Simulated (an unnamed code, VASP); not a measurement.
**One calculation of Te2Mo, two programs**

Contents of INCAR:

```
PREC = Accurate ; ENCUT = 500
EDIFF = 1E-6 ; ISMEAR = 0
SIGMA = 0.05 ; LREAL = F
LASPH = T ; NELM = 200
ALGO = Normal ; ISIF = 2
LWAVE = F ; LCHARG = T
ISPIN = 2 ; MAGMOM = -0.22 -0.22 -0.22 -0.22 0.8 0.8
LORBIT = 11 ; LMAXMIX = 4
LDAU = T ; LDAUTYPE = 2
LDAUL = -1 2 ; LDAUU = 0 7
LDAUJ = 0 0 ; LDAUPRINT = 1
GGA = PS ; LELF = T
LVHAR = T ; NBANDS = 39
GGA_COMPAT = F
```

KPOINTS

```
Automatic mesh
0
Gamma
  6 6 2
```

Contents of POSCAR:

```
Te2Mo
1.0
    3.5181997400      0.0000000000      0.0000000000
   -1.7590998700      3.0468503500      0.0000000000
    0.0000000000      0.0000000000     13.9735999500
Te Mo
4 2
Direct
    0.3333333333      0.6666666667      0.6210000000
    0.6666666667      0.3333333333      0.1210000000
    0.3333333333      0.6666666667      0.8790000000
    0.6666666667      0.3333333333      0.3790000000
    0.3333333333      0.6666666667      0.2500000000
    0.6666666667      0.3333333333      0.7500000000
```

Input for the unnamed code:

```yaml
crystal:
  lattice:
    - [3.51819974, 0.0, 0.0]
    - [-1.75909987, 3.04685035, 0.0]
    - [0.0, 0.0, 13.97359995]
  atoms:
    - { symbol: Te, position: [0.3333333333, 0.6666666667, 0.621] }
    - { symbol: Te, position: [0.6666666667, 0.3333333333, 0.121] }
    - { symbol: Te, position: [0.3333333333, 0.6666666667, 0.879] }
    - { symbol: Te, position: [0.6666666667, 0.3333333333, 0.379] }
    - { symbol: Mo, position: [0.3333333333, 0.6666666667, 0.25], spin: 0.3 }
    - { symbol: Mo, position: [0.6666666667, 0.3333333333, 0.75], spin: 0.3 }
basis:
  ecutwfc: 420
  ecutrho_ratio: 4
kpoints:
  mp_grid: { grid: [6, 6, 2] }
hamiltonian:
  xc: pbesol
  hubbard:
    sites:
      - { site: 4, l: d, u_eff: 7.0, starting_ns: [{ spin: up, occupation_matrix: s4up }, { spin: down, occupation_matrix: s4down }] }
      - { site: 5, l: d, u_eff: 7.0, starting_ns: [{ spin: up, occupation_matrix: s5up }, { spin: down, occupation_matrix: s5down }] }
    occupation_matrices:
      s4up:
        matrix:
          - [0.02, 0.0, 0.0, 0.0, 0.0]
          - [0.0, 0.97, 0.0, 0.0, 0.0]
          - [0.0, 0.0, 0.02, 0.0, 0.0]
          - [0.0, 0.0, 0.0, 0.02, 0.0]
          - [0.0, 0.0, 0.0, 0.0, 0.02]
      s4down:
        matrix:
          - [0.97, 0.0, 0.0, 0.0, 0.0]
          - [0.0, 0.02, 0.0, 0.0, 0.0]
          - [0.0, 0.0, 0.02, 0.0, 0.0]
          - [0.0, 0.0, 0.0, 0.02, 0.0]
          - [0.0, 0.0, 0.0, 0.0, 0.02]
      s5up:
        matrix:
          - [0.02, 0.0, 0.0, 0.0, 0.0]
          - [0.0, 0.02, 0.0, 0.0, 0.0]
          - [0.0, 0.0, 0.97, 0.0, 0.0]
          - [0.0, 0.0, 0.0, 0.02, 0.0]
          - [0.0, 0.0, 0.0, 0.0, 0.02]
      s5down:
        matrix:
          - [0.97, 0.0, 0.0, 0.0, 0.0]
          - [0.0, 0.02, 0.0, 0.0, 0.0]
          - [0.0, 0.0, 0.02, 0.0, 0.0]
          - [0.0, 0.0, 0.0, 0.02, 0.0]
          - [0.0, 0.0, 0.0, 0.0, 0.02]
    ns_hold: { iters: 12 }
scf:
  occupations: { method: gaussian, width: 0.05 }
  lower_state_search: "off"
  max_iter: 150
output:
  forces: true
  stress: true
  eigenvalues: true
  populations: true
  hubbard: { sites: [{ site: 4, l: d }, { site: 5, l: d }] }
magnetization:
  spin_polarized: true
```

Alike in both runs: task single point; functional PBEsol; k mesh 6 × 6 × 2; occupations gaussian, width 0.05 eV; collinear spin; Hubbard terms Mo d U = 7.0 eV.

|  | VASP | unnamed code |
| --- | --- | --- |
| version | VASP 6.6.1 | unnamed code |
| potentials or method | VASP PAW PBE potentials, release 64 (Te, Mo_sv) | scalar-relativistic, plane waves, PAW |
| plane-wave cutoff (eV) | 500 | 420 |
| valence electrons in the cell | 52 | 92 |

|  | VASP | unnamed code | unnamed code less VASP |
| --- | --- | --- | --- |
| pressure (GPa) | 1.5 | 9.0 | +7.44 |
| traceless stress, the component that is largest in VASP (GPa) | 1.04 | -0.64 | -1.679 |
| rms of the force components (eV/Å) | 0.156 | 0.440 | +0.2842 |
| net moment per atom (μB) | 0.00 | 0.07 | +0.074 |
| size of the moment on the site where the two differ most (μB) | 0.00 | 0.73 | +0.725 |

VASP's potentials were made for PBE, not for PBEsol. Site moments also hang on the region over which each program counts them. The programs project onto different local orbitals, so the same U acts differently, and such runs can settle in different states. Atom by atom the forces differ by 0.284 eV/Å (rms over components). VASP's potentials hold 52 valence electrons a cell and the unnamed code's 92, so a difference there can come from the potentials and not from the codes. The unnamed code's warnings: filled band counts differ across k points, specified occupation not kept, symmetry narrowed by occupation matrices.

Neither program's run includes spin-orbit coupling.

Run times:

|  | unnamed code | VASP |
| --- | --- | --- |
| wall time | 261 s | not given |
| run on | 4 threads | 1 core |
| processor | Arm Neoverse V1 | virtual AMD Turin |
| launch command | `dft run input.yaml --threads 4 --pin off --max-ram 6144MiB --backend cpu --events-out ev --progress --plain --runs-dir out` | `mpirun -np 1 vasp_std > vasp.out` |

Each time is that of a single run on a shared host, so it is rough. A time includes anything else that the run computed. The unnamed code was a development build. These times show the scale of the cost.
